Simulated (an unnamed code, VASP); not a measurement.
**SiO2 in VASP and in the unnamed code**

```xyz
12
Lattice="5.0968 0.0000 0.0000 0.0000 5.0968 0.0000 0.0000 0.0000 7.0846" Properties=species:S:1:pos:R:3 pbc="T T T"
Si    1.0835    1.0835    0.0000
Si    1.4649    3.6319    5.3135
Si    3.6319    1.4649    1.7712
Si    4.0133    4.0133    3.5423
O     2.9517    3.7894    4.7266
O     2.1451    1.3074    1.1843
O     3.7894    2.9517    2.3581
O     1.2410    4.6935    6.4977
O     1.3074    2.1451    5.9004
O     0.4033    3.8558    4.1292
O     4.6935    1.2410    0.5869
O     3.8558    0.4033    2.9554
```

Change from the starting cell: equal strain along all axes, cell held, atoms relaxed: +3.0 %.

Alike in both runs: functional LDA; k mesh 6 × 6 × 4; occupations gaussian, width 0.02 eV; no spin polarisation.

The unnamed code relaxed the structure, and its values are those at the end. VASP's run is a single point on that final structure, the one shown.

|  | VASP | unnamed code |
| --- | --- | --- |
| version | VASP 6.6.1 | unnamed code |
| potentials or method | VASP PAW LDA potentials, release 64 (Si, O) | scalar-relativistic, plane waves, PAW |
| plane-wave cutoff (eV) | 520 | 420 |
| valence electrons in the cell | 64 | 64 |

```tsv
	VASP	unnamed code	unnamed code less VASP
gap on the k mesh at the Fermi level (eV)	5.40	5.40	+0.001
least direct gap on the mesh (eV)	5.40	5.40	+0.001
pressure (GPa)	-0.4	-0.9	-0.51
rms of the force components (eV/Å)	0.012	0.004	-0.0079
```

LDA's correlation is that of Perdew and Zunger in VASP and of Perdew and Wang (1992) in the unnamed code. The unnamed code's warnings: stress scf threshold loose.

Cost of the runs:

- unnamed code: 20 s of wall time on 2 threads of a virtual AMD Turin (Zen 5), started by `dft run input.yaml --threads 2 --pin off --max-ram 5120MiB --backend cpu --events-out ev --progress --plain --runs-dir out`.

Each time is that of a single run on a host shared with other jobs, which can slow it. The unnamed code's time covers its whole relaxation, of 6 steps. The unnamed code was a development build. These times show the scale of the cost.
